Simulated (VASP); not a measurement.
# SnO (C2/m) in VASP: further runs

The runs below take SnO through single point, with PBEsol.

Program: VASP 6.6.1. These are calculated values, not measurements. Logs are shortened: lines on timing, memory, paths and dates and some standing lists are left out, and cuts for length are marked.

## (1) The cell of the first run

Symmetry: C2/m, No. 12, monoclinic system. The conventional cell has a = 5.382 Å, b = 5.382 Å, c = 4.753 Å, α = 90.00°, β = 90.00°, γ = 90.00°. Within 2.9 Å of Sn (site symmetry m) lie 4 O at 2.17 to 2.28 Å. O (site symmetry 2) has 4 Sn at 2.17 to 2.28 Å and 4 O at 2.66 to 2.72 Å within 2.9 Å.

## (2) Single point, PBEsol (atoms displaced along a vibrational mode)

INCAR

```
SYSTEM = SnO
PREC     = Accurate       ! precision mode
ENCUT    = 520            ! plane-wave cutoff, eV
EDIFF    = 1E-6           ! SCF threshold, eV
ISMEAR   = 0              ! smearing method
SIGMA    = 0.15           ! smearing width, eV
LREAL    = .False.        ! projectors in reciprocal space
LASPH    = .True.         ! aspherical terms in the spheres
NELM     = 60             ! most SCF steps
ALGO     = Normal         ! electronic algorithm
ISIF     = 2              ! what is computed and relaxed
LWAVE    = .False.        ! write WAVECAR
LCHARG   = .False.        ! write CHGCAR
GGA      = PS             ! functional
NBANDS   = 28             ! bands
```

KPOINTS

```
regular mesh
0
Gamma
  12 12 10
  0 0 0
```

POSCAR

```
SnO
1.0
    3.8053768948      0.0000000000      0.0000000000
    0.0000000000      3.8053768948      0.0000000000
    0.0000000000      0.0000000000      4.7531851815
Sn O
2 2
Direct
    0.0185817805      0.5185817805      0.2423986461
    0.4814182195     -0.0185817805      0.7576013539
   -0.0027860256      0.0027860256      0.0000000000
    0.5027860256      0.4972139744      0.0000000000
```

Potentials or basis: VASP PAW PBE potentials, release 64 (Sn_d, O).

Run with:

```bash
cat potpaw_PBE.64/Sn_d/POTCAR potpaw_PBE.64/O/POTCAR > POTCAR
mpirun -np 1 vasp_std > vasp.out
```

OUTCAR:

```text
SYSTEM = SnO
   PREC = Accurate
   ENCUT = 520
   EDIFF = 1E-6
   ISMEAR = 0
   LREAL = .False.
   LASPH = .True.
   NELM = 60
   ISIF = 2
   GGA = PS

 ion  position               nearest neighbor table
   1  0.019  0.519  0.242-   3 2.17   4 2.17   3 2.28   4 2.28   2 3.39   2 3.49   2 3.55   2 3.55
                             2 3.64   2 3.64   2 3.70
   2  0.481  0.981  0.758-   3 2.17   4 2.17   3 2.28   4 2.28   1 3.39   1 3.49   1 3.55   1 3.55
                             1 3.64   1 3.64   1 3.70
   3  0.997  0.003  0.000-   1 2.17   2 2.17   1 2.28   2 2.28
   4  0.503  0.497  0.000-   1 2.17   2 2.17   1 2.28   2 2.28

  LATTYP: Found a simple tetragonal cell.
 ALAT       =     3.8053768948
 C/A-ratio  =     1.2490708050

  Lattice vectors:

 A1 = (   3.8053768948,   0.0000000000,   0.0000000000)
 A2 = (   0.0000000000,   3.8053768948,   0.0000000000)
 A3 = (   0.0000000000,   0.0000000000,   4.7531851815)

Analysis of symmetry for initial positions (statically):
=====================================================================
 Subroutine PRICEL returns:
 Original cell was already a primitive cell.

 Routine SETGRP: Setting up the symmetry group for a
 simple tetragonal supercell.

 Subroutine GETGRP returns: Found  4 space group operations
 (whereof  2 operations were pure point group operations)
 out of a pool of 16 trial point group operations.

The static configuration has the point symmetry C_2 .
 The point group associated with its full space group is C_2h.

Analysis of symmetry for dynamics (positions and initial velocities):
=====================================================================
 Subroutine PRICEL returns:
 Original cell was already a primitive cell.

 Routine SETGRP: Setting up the symmetry group for a
 simple tetragonal supercell.

 Subroutine GETGRP returns: Found  4 space group operations
 (whereof  2 operations were pure point group operations)
 out of a pool of 16 trial point group operations.

The dynamic configuration has the point symmetry C_2 .
 The point group associated with its full space group is C_2h.

 Subroutine INISYM returns: Found  4 space group operations
 (whereof  2 operations are pure point group operations),
 and found     1 'primitive' translations

----------------------------------------------------------------------------------------

                                     Primitive cell

  volume of cell :      68.8304

  direct lattice vectors                    reciprocal lattice vectors
     3.805376895  0.000000000  0.000000000     0.262786060  0.000000000  0.000000000
     0.000000000  3.805376895  0.000000000     0.000000000  0.262786060  0.000000000
     0.000000000  0.000000000  4.753185182     0.000000000  0.000000000  0.210385239

  length of vectors
     3.805376895  3.805376895  4.753185182     0.262786060  0.262786060  0.210385239

  position of ions in fractional coordinates (direct lattice)
     0.018581780  0.518581780  0.242398646
     0.481418220  0.981418220  0.757601354
     0.997213974  0.002786026  0.000000000
     0.502786026  0.497213974  0.000000000

  ion indices of the primitive-cell ions
   primitive index   ion index
                 1           1
                 2           2
                 3           3
                 4           4

----------------------------------------------------------------------------------------

 KPOINTS: regular mesh

Automatic generation of k-mesh.
 Grid dimensions read from file:
 generate k-points for:   12   12   10

 Generating k-lattice:

  Cartesian coordinates                     Fractional coordinates (reciprocal lattice)
     0.021898838  0.000000000  0.000000000     0.083333333  0.000000000  0.000000000
     0.000000000  0.021898838  0.000000000     0.000000000  0.083333333  0.000000000
     0.000000000  0.000000000  0.021038524     0.000000000  0.000000000  0.100000000

  Length of vectors
     0.021898838  0.021898838  0.021038524

  Shift w.r.t. Gamma in fractional coordinates (k-lattice)
     0.000000000  0.000000000  0.000000000

 Subroutine IBZKPT returns following result:
 ===========================================

 Found    398 irreducible k-points:

 Following reciprocal coordinates:
            Coordinates               Weight
  0.000000  0.000000  0.000000      1.000000
  0.083333  0.000000  0.000000      4.000000
  0.166667  0.000000  0.000000      4.000000
  0.250000  0.000000  0.000000      4.000000
  0.333333  0.000000  0.000000      4.000000
  0.416667  0.000000  0.000000      4.000000
[... 16 lines left out ...]
  0.333333  0.166667  0.000000      4.000000
 -0.166667  0.333333  0.000000      4.000000
 [... further k-points ...]
   k-points           NKPTS =    398   k-points in BZ     NKDIM =    398   number of bands    NBANDS=     28
   number of dos      NEDOS =    301   number of ions     NIONS =      4
   total plane-waves  NPLWV =  28224
   dimension x,y,z NGX =    28 NGY =   28 NGZ =   36
   dimension x,y,z NGXF=    56 NGYF=   56 NGZF=   72
   ions per type =               2   2
   NGX,Y,Z   is equivalent  to a cutoff of  12.23, 12.23, 12.59 a.u.
   NGXF,Y,Z  is equivalent  to a cutoff of  24.46, 24.46, 25.18 a.u.
 SYSTEM =  SnO
   PREC   = accura    normal or accurate (medium, high low for compatibility)
   ISTART =      0    job   : 0-new  1-cont  2-samecut
   ICHARG =      2    charge: 1-file 2-atom 10-const
   ISPIN  =      1    spin polarized calculation?
   LNONCOLLINEAR =      F non collinear calculations
   LSORBIT =      F    spin-orbit coupling
   LASPH  =      T    aspherical Exc in radial PAW
   ENCUT  =  520.0 eV  38.22 Ry    6.18 a.u.   7.08  7.08  8.84*2*pi/ulx,y,z
   NELM   =     60;   NELMIN=  2; NELMDL= -5     # of ELM steps
   EDIFF  = 0.1E-05   stopping-criterion for ELM
   LREAL  =      F    real-space projection
   EDIFFG = 0.1E-04   stopping-criterion for IOM
   NSW    =      0    number of steps for IOM
   IBRION =     -1    ionic relax: 0-MD 1-quasi-New 2-CG
   NFREE  =      0    steps in history (QN), initial steepest desc. (CG)
   ISIF   =      2    stress and relaxation
   ISYM   =      2    0-nonsym 1-usesym 2-fastsym
   POTIM  = 0.5000    time-step for ionic-motion
   TEBEG  =    0.0;   TEEND  =   0.0 temperature during run
   PSTRESS=    0.0 pullay stress
   NELECT =      40.0000    total number of electrons
   NUPDOWN=      -1.0000    fix difference up-down
   EMIN   =  10.00;   EMAX   =-10.00  energy-range for DOS
   EFERMI =   0.00;   METHOD = LEGACY
   ISMEAR =     0;   SIGMA  =   0.15  broadening in eV -4-tet -1-fermi 0-gaus
   EFERMI_NEDOS =   21; number of points for ismear=-14 and -15
   IALGO  =     38    algorithm
   IMIX   =      4    mixing-type and parameters
     AMIX     =   0.40;   BMIX     =  1.00
     AMIX_MAG =   1.60;   BMIX_MAG =  1.00
  volume/ion in A,a.u.               =      17.21       116.12
  Fermi-wavevector in a.u.,A,eV,Ry     =   1.366160  2.581667 25.393809  1.866392
  Thomas-Fermi vector in A             =   2.492325
   LORBIT       =      0    0 simple, 1 ext, 2 COOP (PROOUT), +10 PAW based schemes
   GGA     = PS    functional components
   LHFCALC =     F    Hartree Fock is set to
   AEXX    =    0.0000 exact exchange contribution
   IVDW    =     0    specifies the selected vdW correction
   LEPSILON=     F    determine dielectric tensor
   LRPA    =     F    only Hartree local field effects (RPA)
 non-spin polarized calculation
 Gauss-broadening in eV      SIGMA  =   0.15
  energy-cutoff  :      520.00
  volume of cell :       68.83
 maximum number of plane-waves:      1872
   NGX = 15   NGY = 15   NGZ = 17

 number of electron      39.9999994 magnetization

 Free energy of the ion-electron system (eV)
  ---------------------------------------------------
  ext. energy  EPLUGINS =         0.00000000
  ---------------------------------------------------
  free energy    TOTEN  =       -24.15809091 eV

  energy without entropy =      -24.15618735  energy(sigma->0) =      -24.15713913

 E-fermi :   7.2869     XC(G=0): -10.5891

 val. band max:        7.2164899910   @ k =  -0.0833   0.0833   0.0000
 cond. band min:       7.2943305577   @ k =   0.5000   0.5000   0.1000
 fundamental gap:      0.0778405668
 Fermi energy:         7.2868610953

 k-point     1 :       0.0000    0.0000    0.0000
  band No.  band energies     occupation
      1     -14.7346      2.00000
      2     -14.3092      2.00000
      3     -14.2784      2.00000
      4     -14.2662      2.00000
      5     -14.2259      2.00000
      6     -14.2247      2.00000
[... 20 lines left out ...]
     27      13.9169      0.00000
     28      14.2632      0.00000

 k-point     2 :       0.0833    0.0000    0.0000
  band No.  band energies     occupation
      1     -14.7311      2.00000
      2     -14.3124      2.00000
      3     -14.2767      2.00000
      4     -14.2646      2.00000
      5     -14.2266      2.00000
      6     -14.2221      2.00000
[... 20 lines left out ...]
     27      14.0330      0.00000
     28      14.8290      0.00000

 k-point     3 :       0.1667    0.0000    0.0000
  band No.  band energies     occupation
      1     -14.7212      2.00000
      2     -14.3356      2.00000
      3     -14.2719      2.00000
      4     -14.2643      2.00000
      5     -14.2281      2.00000
      6     -14.2277      2.00000
[... 20 lines left out ...]
     27      14.1626      0.00000
     28      16.0991      0.00000

 k-point     4 :       0.2500    0.0000    0.0000
  band No.  band energies     occupation
      1     -14.7057      2.00000
      2     -14.3987      2.00000
      3     -14.2659      2.00000
      4     -14.2637      2.00000
      5     -14.2316      2.00000
      6     -14.2297      2.00000
[... 578 lines left out ...]
     27      15.7629      0.00000
     28      15.8523      0.00000

 k-point    23 :       0.3333    0.1667    0.0000
  band No.  band energies     occupation
      1     -14.6852      2.00000
      2     -14.5168      2.00000
      3     -14.2676      2.00000
      4     -14.2405      2.00000
      5     -14.2371      2.00000
      6     -14.2274      2.00000
[... 20 lines left out ...]
     27      15.2704      0.00000
     28      15.8038      0.00000

 k-point    24 :      -0.1667    0.3333    0.0000
  band No.  band energies     occupation
      1     -14.6893      2.00000
      2     -14.5114      2.00000
      3     -14.2700      2.00000
      4     -14.2426      2.00000
      5     -14.2297      2.00000
      6     -14.2270      2.00000
[... 20 lines left out ...]
     27      15.3104      0.00000
     28      15.7786      0.00000

 [... further k-points ...]

------------------------ aborting loop because EDIFF is reached ----------------------------------------

  FORCE on cell =-STRESS in cart. coord.  units (eV):
  Direction    XX          YY          ZZ          XY          YZ          ZX
  --------------------------------------------------------------------------------------
  -------------------------------------------------------------------------------------
  Total        0.2757964      0.2757964      0.3361512      0.0566900     -0.7270395     -0.7270369
  in kB        6.4197650      6.4197650      7.8246546      1.3195840    -16.9234340    -16.9233739
  external PRESSURE =       6.8880615 kB  Pullay stress =       0.0000000 kB

 VOLUME and BASIS-vectors are now :
 -----------------------------------------------------------------------------
  energy-cutoff  :      520.00
  volume of cell :       68.83
      direct lattice vectors                 reciprocal lattice vectors
     3.805376895  0.000000000  0.000000000     0.262786060  0.000000000  0.000000000
     0.000000000  3.805376895  0.000000000     0.000000000  0.262786060  0.000000000
     0.000000000  0.000000000  4.753185182     0.000000000  0.000000000  0.210385239

 POSITION                                       TOTAL-FORCE (eV/Angst)
 -----------------------------------------------------------------------------------
      0.07071      1.97340      1.15217        -0.405135     -0.405135      0.179877
      1.83198      3.73467      3.60102         0.405135      0.405135     -0.179877
      3.79478      0.01060      0.00000        -0.005663      0.005663      0.000000
      1.91329      1.89209      0.00000         0.005663     -0.005663      0.000000
 -----------------------------------------------------------------------------------
    total drift:                                0.000000      0.000000     -0.000000

  FREE ENERGIE OF THE ION-ELECTRON SYSTEM (eV)
  ---------------------------------------------------
  free  energy   TOTEN  =       -24.1580909088 eV

  energy  without entropy=      -24.1561873469  energy(sigma->0) =      -24.15713913
```

It took 10 min on 1 thread of Intel Xeon Platinum 8275CL at 3.00GHz (Skylake/Cascade Lake), shared host; peak memory 0.65 GiB.

What came out:

| Item | Value |
| --- | --- |
| Free energy | -24.1581 eV |
| Pressure | 0.7 GPa |
| Largest force | 0.601 eV/Å |
| Band gap on the k mesh | zero (bands 20 and 21 overlap by 0.08 eV) |

Forces in eV/Å, atoms in the order of the input:
```
Sn  -0.405 -0.405  0.180
Sn   0.405  0.405 -0.180
O   -0.006  0.006  0.000
O    0.006 -0.006  0.000
```

Caveat: the cell differs from its parent crystal (atoms displaced along a vibrational mode); semilocal functionals underestimate gaps, and a narrow one can read as zero; the PAW data sets were made with another functional, which shifts forces and pressure a little; spin-orbit coupling is left out, which moves the levels of the heavy elements.

## (3) Single point, PBEsol (atoms displaced along a vibrational mode)

INCAR

```
  ALGO = Normal
  EDIFF = 1E-6
  ENCUT = 520
  GGA = PS
  ISIF = 2
  ISMEAR = 0
  LASPH = True
  LCHARG = False
  LREAL = False
  LWAVE = False
  NBANDS = 28
  NELM = 100
  PREC = Accurate
  SIGMA = 0.15
```

KPOINTS

```
k-points
0
Gamma
  12 12 10
```

POSCAR

```
SnO
1.0
    3.8053768948      0.0000000000      0.0000000000
    0.0000000000      3.8053768948      0.0000000000
    0.0000000000      0.0000000000      4.7531851815
Sn O
2 2
Direct
    0.0371635610      0.5371635610      0.2423986461
    0.4628364390     -0.0371635610      0.7576013539
   -0.0055720512      0.0055720512      0.0000000000
    0.5055720512      0.4944279488      0.0000000000
```

Potentials or basis: VASP PAW PBE potentials, release 64 (Sn_d, O).

Run with:

```bash
cat potpaw_PBE.64/Sn_d/POTCAR potpaw_PBE.64/O/POTCAR > POTCAR
mpirun -np 1 vasp_std > vasp.out
```

Wall time 3.9 min (1 thread of Intel Xeon 6975P-C (Granite Rapids), shared host); peak memory 0.65 GiB.

It converged, with:

* Free energy: -23.9849 eV
* Pressure: 2.1 GPa
* Largest force: 1.253 eV/Å
* Band gap on the k mesh: zero (bands 20 and 21 overlap by 0.05 eV)

Forces on the atoms (eV/Å):
```
Sn  -0.828 -0.828  0.443
Sn   0.828  0.828 -0.443
O   -0.028  0.028  0.000
O    0.028 -0.028  0.000
```

Stress tensor (GPa, compression positive):
```
 1.92  0.50 -3.37
 0.50  1.92 -3.37
-3.37 -3.37  2.48
```

Levels at points of the mesh, in eV from the Fermi level:
```tsv
k point	band 18	band 19	band 20	band 21	band 22	band 23
(0.00, 0.00, 0.00)	-3.27	-3.19	-0.09	1.93	4.31	4.51
(0.50, 0.00, 0.00)	-4.83	-3.21	-2.51	3.02	3.20	5.62
(0.50, 0.50, 0.00)	-2.58	-2.25	-1.87	-0.12	0.02	4.19
(0.00, 0.00, 0.50)	-3.23	-3.00	-2.33	1.35	2.86	2.97
(0.50, 0.00, 0.50)	-4.83	-2.05	-1.58	2.52	2.53	4.79
(0.50, 0.50, 0.50)	-2.81	-2.62	-2.58	2.24	2.27	3.88
```

Caveat: the cell differs from its parent crystal (atoms displaced along a vibrational mode); semilocal functionals underestimate gaps, and a narrow one can read as zero; the PAW data sets were made with another functional, which shifts forces and pressure a little; spin-orbit coupling is left out, which moves the levels of the heavy elements.

## (4) Single point, PBEsol (atoms displaced along a vibrational mode)

INCAR

```
SYSTEM = SnO
PREC = Accurate
ENCUT = 520
EDIFF = 1E-7
ISMEAR = 0
SIGMA = 0.15
LREAL = .False.
LASPH = .True.
NELM = 60
ALGO = Normal
ISIF = 2
LWAVE = .False.
LCHARG = .False.
GGA = PS
NBANDS = 28
```

KPOINTS

```
Automatic mesh
0
Gamma
  12 12 10
  0 0 0
```

POSCAR

```
SnO
1.0
    3.8053768948      0.0000000000      0.0000000000
    0.0000000000      3.8053768948      0.0000000000
    0.0000000000      0.0000000000      4.7531851815
Sn O
2 2
Direct
   -0.0278726707      0.4721273293      0.2423986461
    0.5278726707      0.0278726707      0.7576013539
    0.0041790384     -0.0041790384      0.0000000000
    0.4958209616      0.5041790384      0.0000000000
```

Run with:

```bash
cat potpaw_PBE.64/Sn_d/POTCAR potpaw_PBE.64/O/POTCAR > POTCAR
mpirun -np 1 vasp_std > vasp.out
```

It took 4 min on 1 thread of Intel Xeon 6975P-C (Granite Rapids), shared host; peak memory 0.64 GiB.

Results (log left out):

```yaml
Free_energy: -24.0863 eV
Pressure: 1.3 GPa
Largest_force: 0.915 eV/Å
Band_gap_on_the_k_mesh: zero (bands 20 and 21 overlap by 0.07 eV)
```

Forces in eV/Å, atoms in the order of the input:
```
Sn   0.614  0.614  0.289
Sn  -0.614 -0.614 -0.289
O    0.014 -0.014  0.000
O   -0.014  0.014  0.000
```

Stress tensor (GPa, compression positive):
```
1.19 0.29 2.53
0.29 1.19 2.53
2.53 2.53 1.50
```

Levels at points of the mesh, in eV from the Fermi level:
| k point | band 16 | band 17 | band 18 | band 19 | band 20 | band 21 | band 22 | band 23 | band 24 | band 25 |
| --- | --- | --- | --- | --- | --- | --- | --- | --- | --- | --- |
| (0.00, 0.00, 0.00) | -6.34 | -3.60 | -3.27 | -3.23 | -0.09 | 1.97 | 4.36 | 4.50 | 4.56 | 5.59 |
| (0.50, 0.00, 0.00) | -5.11 | -5.01 | -4.87 | -3.12 | -2.60 | 3.07 | 3.21 | 5.62 | 5.83 | 5.99 |
| (0.50, 0.50, 0.00) | -5.25 | -2.62 | -2.59 | -2.14 | -1.91 | -0.14 | -0.06 | 4.25 | 4.36 | 7.30 |
| (0.00, 0.00, 0.50) | -3.68 | -3.29 | -3.26 | -3.03 | -2.31 | 1.41 | 2.79 | 2.86 | 3.51 | 7.47 |
| (0.50, 0.00, 0.50) | -5.58 | -4.97 | -4.86 | -1.99 | -1.64 | 2.54 | 2.54 | 4.87 | 5.63 | 6.54 |
| (0.50, 0.50, 0.50) | -5.78 | -2.88 | -2.83 | -2.61 | -2.59 | 2.22 | 2.24 | 3.96 | 4.11 | 5.53 |

Caveat: the cell differs from its parent crystal (atoms displaced along a vibrational mode); semilocal functionals underestimate gaps, and a narrow one can read as zero; the PAW data sets were made with another functional, which shifts forces and pressure a little; spin-orbit coupling is left out, which moves the levels of the heavy elements.

## (5) Summary

| cell | gap on the mesh (eV) | pressure (GPa) | largest force (eV/Å) |
| --- | --- | --- | --- |
| as given, atomic positions A | none | 0.7 | 0.60 |
| as given, atomic positions B | none | 2.1 | 1.25 |
| as given, atomic positions C | none | 1.3 | 0.91 |

Alike in all rows: task single point; level PBEsol; potentials or basis VASP PAW PBE potentials, release 64 (Sn_d, O); no spin polarisation; k mesh 12 × 12 × 10; cutoff (eV) 520; smearing gaussian 0.15 eV.

Caveats: semilocal functionals underestimate gaps, and a narrow one can read as zero; the PAW data sets were made with another functional, which shifts forces and pressure a little; spin-orbit coupling is left out, which moves the levels of the heavy elements.

Total energies depend on the potentials used, so only differences within one code and one set of settings carry meaning.

The gap in the log of VASP goes by the Fermi energy; the results here count the filled bands.